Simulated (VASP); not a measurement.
Wanted: the native input for a VASP 6.6.1 run.

```yaml
Task: single point
Functional: PBEsol
Potentials_or_basis: VASP PAW PBE potentials, release 64 (Zn, Cu)
Cutoff: 520 eV
k_mesh: 18 × 18 × 1
Occupations: fermi-dirac, width 0.1 eV
Spin: no spin polarisation
Dipole_correction: yes
Further_INCAR_settings: ALGO = Normal; EDIFF = 1e-07; NBANDS = 36
```

The structure of ZnCu4 lies in POSCAR:

```
ZnCu4
1.0
    2.5195991541      0.0000000000      0.0000000000
   -1.2597995771      2.1820368748      0.0000000000
    0.0000000000      0.0000000000     24.2290000000
Zn Cu
1 4
Direct
    0.8333333333      0.1666666667      0.3312784168
    0.1666666667      0.8333333333      0.4154445058
    0.5000000000      0.5000000000      0.4999999946
    0.8333333333      0.1666666667      0.5845554924
    0.1666666667      0.8333333333      0.6687215904
```

These files were run (other wordings do the same):

INCAR

```
ALGO = Normal ; DIPOL = 0.5 0.5 0.500
EDIFF = 1E-7 ; ENCUT = 520
GGA = PS ; IDIPOL = 3
ISIF = 2 ; ISMEAR = -1
LASPH = T ; LCHARG = T
LDIPOL = T ; LELF = T
LREAL = F ; LVACPOTAV = T
LVHAR = T ; LWAVE = F
NBANDS = 36 ; NELM = 100
PREC = Accurate ; SIGMA = 0.1
```

KPOINTS

```
k-points
0
Gamma
  18 18 1
```

Potentials or basis: VASP PAW PBE potentials, release 64 (Zn, Cu).

Run with:

```sh
$ cat potpaw_PBE.64/Zn/POTCAR potpaw_PBE.64/Cu/POTCAR > POTCAR
$ mpirun -np 1 vasp_std > vasp.out
```

Results of the run:

```yaml
Largest_force: 0.662 eV/Å
Band_gap_on_the_k_mesh: zero (bands 28 and 29 overlap by 4.34 eV)
```

Caveat: the PAW data sets were made with another functional, which shifts forces and pressure a little.

Run time: 3.1 min on 1 thread of Intel(R) Xeon(R) 6975P-C (Granite Rapids) (shared host), peak memory 0.35 GiB.
